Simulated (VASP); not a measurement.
# CoSi2 (Fm-3m) in VASP: single point with r2SCAN

Aim: the single point of CoSi2 with r2SCAN.

All numbers are computed with VASP 6.6.1; they aren't measurements. Logs are shortened: lines on timing, memory, paths and dates and some standing lists are left out, and cuts for length are marked.

## 1. The cell of the first run

Symmetry: Fm-3m, No. 225, cubic system. The conventional cell has a = 5.385 Å, b = 5.385 Å, c = 5.385 Å, α = 90.00°, β = 90.00°, γ = 90.00°. Within 3.1 Å of Co (site symmetry m-3m) lie 8 Si at 2.33 Å. Within 3.1 Å of Si (site symmetry -43m) lie 4 Co at 2.33 Å and 6 Si at 2.69 Å.

## 2. Single point, r2SCAN (13.01 Å³/atom)

File POSCAR:

```
CoSi2
1.0
    0.0000000000      2.6923405749      2.6923405749
    2.6923405749      0.0000000000      2.6923405749
    2.6923405749      2.6923405749      0.0000000000
Co Si
1 2
Direct
    0.0000000000      0.0000000000      0.0000000000
    0.2500000000      0.2500000000      0.2500000000
    0.7500000000      0.7500000000      0.7500000000
```

File INCAR.step1:

```
ALGO = Normal ; EDIFF = 1E-4
ENCUT = 520 ; GGA = PE
ISMEAR = 0 ; LASPH = True
LCHARG = False ; LREAL = False
LWAVE = True ; NBANDS = 16
NELM = 80 ; PREC = Accurate
SIGMA = 0.05
```

File INCAR.step2:

```
ALGO = Normal ; EDIFF = 1E-6
ENCUT = 520 ; ISIF = 2
ISMEAR = 0 ; ISTART = 1
LASPH = True ; LCHARG = False
LMIXTAU = True ; LREAL = False
LWAVE = False ; METAGGA = R2SCAN
NBANDS = 16 ; NELM = 80
PREC = Accurate ; SIGMA = 0.05
```

File KPOINTS:

```
k-points
0
Gamma
  14 14 14
```

Potentials or basis: VASP PAW PBE potentials, release 64 (Co, Si).

Launch:

```console
$ cat potpaw_PBE.64/Co/POTCAR potpaw_PBE.64/Si/POTCAR > POTCAR
$ cp INCAR.step1 INCAR
$ mpirun -np 1 vasp_std > vasp.out
$ cp INCAR.step2 INCAR
$ mpirun -np 1 vasp_std > vasp.out
```

OUTCAR:

```text
EDIFF = 1E-6
   ENCUT = 520
   ISIF = 2
   ISMEAR = 0
   ISTART = 1
   LASPH = True
   LREAL = False
   METAGGA = R2SCAN
   NELM = 80
   PREC = Accurate

 ion  position               nearest neighbor table
   1  0.000  0.000  0.000-   3 2.33   3 2.33   3 2.33   2 2.33   3 2.33   2 2.33   2 2.33   2 2.33

   2  0.250  0.250  0.250-   1 2.33   1 2.33   1 2.33   1 2.33   3 2.69   3 2.69   3 2.69   3 2.69
                             3 2.69   3 2.69
   3  0.750  0.750  0.750-   1 2.33   1 2.33   1 2.33   1 2.33   2 2.69   2 2.69   2 2.69   2 2.69
                             2 2.69   2 2.69

  LATTYP: Found a face centered cubic cell.
 ALAT       =     5.3846811498

  Lattice vectors:

 A1 = (   0.0000000000,   2.6923405749,   2.6923405749)
 A2 = (   2.6923405749,   0.0000000000,   2.6923405749)
 A3 = (   2.6923405749,   2.6923405749,   0.0000000000)

Analysis of symmetry for initial positions (statically):
=====================================================================
 Subroutine PRICEL returns:
 Original cell was already a primitive cell.

 Routine SETGRP: Setting up the symmetry group for a
 face centered cubic supercell.

 Subroutine GETGRP returns: Found 48 space group operations
 (whereof 48 operations were pure point group operations)
 out of a pool of 48 trial point group operations.

The static configuration has the point symmetry O_h .

Analysis of symmetry for dynamics (positions and initial velocities):
=====================================================================
 Subroutine PRICEL returns:
 Original cell was already a primitive cell.

 Routine SETGRP: Setting up the symmetry group for a
 face centered cubic supercell.

 Subroutine GETGRP returns: Found 48 space group operations
 (whereof 48 operations were pure point group operations)
 out of a pool of 48 trial point group operations.

The dynamic configuration has the point symmetry O_h .

 Subroutine INISYM returns: Found 48 space group operations
 (whereof 48 operations are pure point group operations),
 and found     1 'primitive' translations

----------------------------------------------------------------------------------------

                                     Primitive cell

  volume of cell :      39.0319

  direct lattice vectors                    reciprocal lattice vectors
     0.000000000  2.692340575  2.692340575    -0.185712018  0.185712018  0.185712018
     2.692340575  0.000000000  2.692340575     0.185712018 -0.185712018  0.185712018
     2.692340575  2.692340575  0.000000000     0.185712018  0.185712018 -0.185712018

  length of vectors
     3.807544556  3.807544556  3.807544556     0.321662650  0.321662650  0.321662650

  position of ions in fractional coordinates (direct lattice)
     0.000000000  0.000000000  0.000000000
     0.250000000  0.250000000  0.250000000
     0.750000000  0.750000000  0.750000000

  ion indices of the primitive-cell ions
   primitive index   ion index
                 1           1
                 2           2
                 3           3

----------------------------------------------------------------------------------------

 KPOINTS: k-points

Automatic generation of k-mesh.
 Grid dimensions read from file:
 generate k-points for:   14   14   14

 Generating k-lattice:

  Cartesian coordinates                     Fractional coordinates (reciprocal lattice)
    -0.013265144  0.013265144  0.013265144     0.071428571  0.000000000  0.000000000
     0.013265144 -0.013265144  0.013265144     0.000000000  0.071428571  0.000000000
     0.013265144  0.013265144 -0.013265144     0.000000000  0.000000000  0.071428571

  Length of vectors
     0.022975904  0.022975904  0.022975904

  Shift w.r.t. Gamma in fractional coordinates (k-lattice)
     0.000000000  0.000000000  0.000000000

 Subroutine IBZKPT returns following result:
 ===========================================

 Found    104 irreducible k-points:

 Following reciprocal coordinates:
            Coordinates               Weight
  0.000000  0.000000  0.000000      1.000000
  0.071429  0.000000  0.000000      8.000000
  0.142857  0.000000  0.000000      8.000000
  0.214286  0.000000  0.000000      8.000000
  0.285714  0.000000  0.000000      8.000000
  0.357143  0.000000  0.000000      8.000000
[... 16 lines left out ...]
  0.214286  0.142857  0.000000     24.000000
  0.285714  0.142857  0.000000     24.000000
 [... further k-points ...]
   k-points           NKPTS =    104   k-points in BZ     NKDIM =    104   number of bands    NBANDS=     16
   number of dos      NEDOS =    301   number of ions     NIONS =      3
   total plane-waves  NPLWV =  21952
   dimension x,y,z NGX =    28 NGY =   28 NGZ =   28
   dimension x,y,z NGXF=    56 NGYF=   56 NGZF=   56
   ions per type =               1   2
   NGX,Y,Z   is equivalent  to a cutoff of  12.23, 12.23, 12.23 a.u.
   NGXF,Y,Z  is equivalent  to a cutoff of  24.45, 24.45, 24.45 a.u.
 SYSTEM =  unknown system
   PREC   = accura    normal or accurate (medium, high low for compatibility)
   ISTART =      1    job   : 0-new  1-cont  2-samecut
   ICHARG =      0    charge: 1-file 2-atom 10-const
   ISPIN  =      1    spin polarized calculation?
   LNONCOLLINEAR =      F non collinear calculations
   LSORBIT =      F    spin-orbit coupling
   LASPH  =      T    aspherical Exc in radial PAW
   ENCUT  =  520.0 eV  38.22 Ry    6.18 a.u.   7.08  7.08  7.08*2*pi/ulx,y,z
   NELM   =     80;   NELMIN=  2; NELMDL=  0     # of ELM steps
   EDIFF  = 0.1E-05   stopping-criterion for ELM
   LREAL  =      F    real-space projection
   EDIFFG = 0.1E-04   stopping-criterion for IOM
   NSW    =      0    number of steps for IOM
   IBRION =     -1    ionic relax: 0-MD 1-quasi-New 2-CG
   NFREE  =      0    steps in history (QN), initial steepest desc. (CG)
   ISIF   =      2    stress and relaxation
   ISYM   =      2    0-nonsym 1-usesym 2-fastsym
   POTIM  = 0.5000    time-step for ionic-motion
   TEBEG  =    0.0;   TEEND  =   0.0 temperature during run
   PSTRESS=    0.0 pullay stress
   NELECT =      17.0000    total number of electrons
   NUPDOWN=      -1.0000    fix difference up-down
   EMIN   =  10.00;   EMAX   =-10.00  energy-range for DOS
   EFERMI =   0.00;   METHOD = LEGACY
   ISMEAR =     0;   SIGMA  =   0.05  broadening in eV -4-tet -1-fermi 0-gaus
   EFERMI_NEDOS =   21; number of points for ismear=-14 and -15
   IALGO  =     38    algorithm
   IMIX   =      4    mixing-type and parameters
     AMIX     =   0.40;   BMIX     =  1.00
     AMIX_MAG =   1.60;   BMIX_MAG =  1.00
  volume/ion in A,a.u.               =      13.01        87.80
  Fermi-wavevector in a.u.,A,eV,Ry     =   1.240941  2.345039 20.952083  1.539935
  Thomas-Fermi vector in A             =   2.375360
   LORBIT       =      0    0 simple, 1 ext, 2 COOP (PROOUT), +10 PAW based schemes
   METAGGA = R2SCAN    functional components
   LHFCALC =     F    Hartree Fock is set to
   AEXX    =    0.0000 exact exchange contribution
   IVDW    =     0    specifies the selected vdW correction
   LEPSILON=     F    determine dielectric tensor
   LRPA    =     F    only Hartree local field effects (RPA)
 non-spin polarized calculation
 Gauss-broadening in eV      SIGMA  =   0.05
  energy-cutoff  :      520.00
  volume of cell :       39.03
 maximum number of plane-waves:      1067
   NGX = 15   NGY = 15   NGZ = 15

 number of electron      16.9999992 magnetization

 Free energy of the ion-electron system (eV)
  ---------------------------------------------------
  ext. energy  EPLUGINS =         0.00000000
  ---------------------------------------------------
  free energy    TOTEN  =       -31.97417523 eV

  energy without entropy =      -31.97254964  energy(sigma->0) =      -31.97336243

 E-fermi :   9.7950     XC(G=0): -12.4624

 val. band max:        9.7872418243   @ k =  -0.2857   0.2143   0.0714
 cond. band min:       9.8014644916   @ k =  -0.3571   0.1429   0.0000
 fundamental gap:      0.0142226672
 Fermi energy:         9.7950085343

 k-point     1 :       0.0000    0.0000    0.0000
  band No.  band energies     occupation
      1      -3.8738      2.00000
      2       5.6021      2.00000
      3       5.6021      2.00000
      4       5.6021      2.00000
      5       7.8208      2.00000
      6       7.8208      2.00000
[... 8 lines left out ...]
     15      15.8612      0.00000
     16      15.8613      0.00000

 k-point     2 :       0.0714    0.0000    0.0000
  band No.  band energies     occupation
      1      -3.7931      2.00000
      2       5.4006      2.00000
      3       5.6313      2.00000
      4       5.6313      2.00000
      5       7.7971      2.00000
      6       7.7971      2.00000
[... 8 lines left out ...]
     15      15.5637      0.00000
     16      15.7235      0.00000

 k-point     3 :       0.1429    0.0000    0.0000
  band No.  band energies     occupation
      1      -3.5520      2.00000
      2       4.8469      2.00000
      3       5.7136      2.00000
      4       5.7136      2.00000
      5       7.7403      2.00000
      6       7.7403      2.00000
[... 8 lines left out ...]
     15      15.4776      0.00000
     16      16.0312      0.00000

 k-point     4 :       0.2143    0.0000    0.0000
  band No.  band energies     occupation
      1      -3.1538      2.00000
      2       4.0376      2.00000
      3       5.8326      2.00000
      4       5.8326      2.00000
      5       7.6888      2.00000
      6       7.6888      2.00000
[... 8 lines left out ...]
     15      16.2736      0.00000
     16      17.1646      0.00000
[... 324 lines left out ...]
 k-point    22 :       0.1429    0.1429    0.0000
  band No.  band energies     occupation
      1      -3.4448      2.00000
      2       4.9555      2.00000
      3       5.6145      2.00000
      4       5.6145      2.00000
      5       7.4162      2.00000
      6       7.9259      2.00000
[... 8 lines left out ...]
     15      16.6297      0.00000
     16      16.6297      0.00000

 k-point    23 :       0.2143    0.1429    0.0000
  band No.  band energies     occupation
      1      -3.1525      2.00000
      2       4.4968      2.00000
      3       5.6492      2.00000
      4       5.6980      2.00000
      5       7.1879      2.00000
      6       7.9649      2.00000
[... 8 lines left out ...]
     15      17.4785      0.00000
     16      17.5979      0.00000

 k-point    24 :       0.2857    0.1429    0.0000
  band No.  band energies     occupation
      1      -2.7062      2.00000
      2       3.7572      2.00000
      3       5.7276      2.00000
      4       5.8251      2.00000
      5       6.9781      2.00000
      6       8.0059      2.00000
[... 8 lines left out ...]
     15      18.5222      0.00000
     16      18.8125      0.00000

 [... further k-points ...]

------------------------ aborting loop because EDIFF is reached ----------------------------------------

  FORCE on cell =-STRESS in cart. coord.  units (eV):
  Direction    XX          YY          ZZ          XY          YZ          ZX
  --------------------------------------------------------------------------------------
  -------------------------------------------------------------------------------------
  Total       -1.7452174     -1.7452174     -1.7452174      0.0000000      0.0000000     -0.0000000
  in kB      -71.6374522    -71.6374522    -71.6374522      0.0000000      0.0000000     -0.0000000
  external PRESSURE =     -71.6374522 kB  Pullay stress =       0.0000000 kB

 VOLUME and BASIS-vectors are now :
 -----------------------------------------------------------------------------
  energy-cutoff  :      520.00
  volume of cell :       39.03
      direct lattice vectors                 reciprocal lattice vectors
     0.000000000  2.692340575  2.692340575    -0.185712018  0.185712018  0.185712018
     2.692340575  0.000000000  2.692340575     0.185712018 -0.185712018  0.185712018
     2.692340575  2.692340575  0.000000000     0.185712018  0.185712018 -0.185712018

 POSITION                                       TOTAL-FORCE (eV/Angst)
 -----------------------------------------------------------------------------------
      0.00000      0.00000      0.00000         0.000000     -0.000000     -0.000000
      1.34617      1.34617      1.34617        -0.000000     -0.000000      0.000000
      4.03851      4.03851      4.03851         0.000000      0.000000     -0.000000
 -----------------------------------------------------------------------------------
    total drift:                               -0.000000     -0.000000      0.000000

  FREE ENERGIE OF THE ION-ELECTRON SYSTEM (eV)
  ---------------------------------------------------
  free  energy   TOTEN  =       -31.9741752271 eV

  energy  without entropy=      -31.9725496381  energy(sigma->0) =      -31.97336243
```

It took 2.5 min on 1 thread of AMD EPYC 9R45 (Zen 5), shared host; peak memory 0.17 GiB.

What came out:

* Free energy: -31.9742 eV
* Pressure: -7.2 GPa
* Band gap on the k mesh: zero (an odd number of electrons rules out a gap without spin polarisation)

Caveat: the cell stands under tension; the PAW data sets were made with another functional, which shifts forces and pressure a little; an odd number of electrons without spin polarisation forces a metal; a magnetic or distorted state may lie lower. Spin polarisation is off, so any magnetic state and its effect on volume and gap are missing.
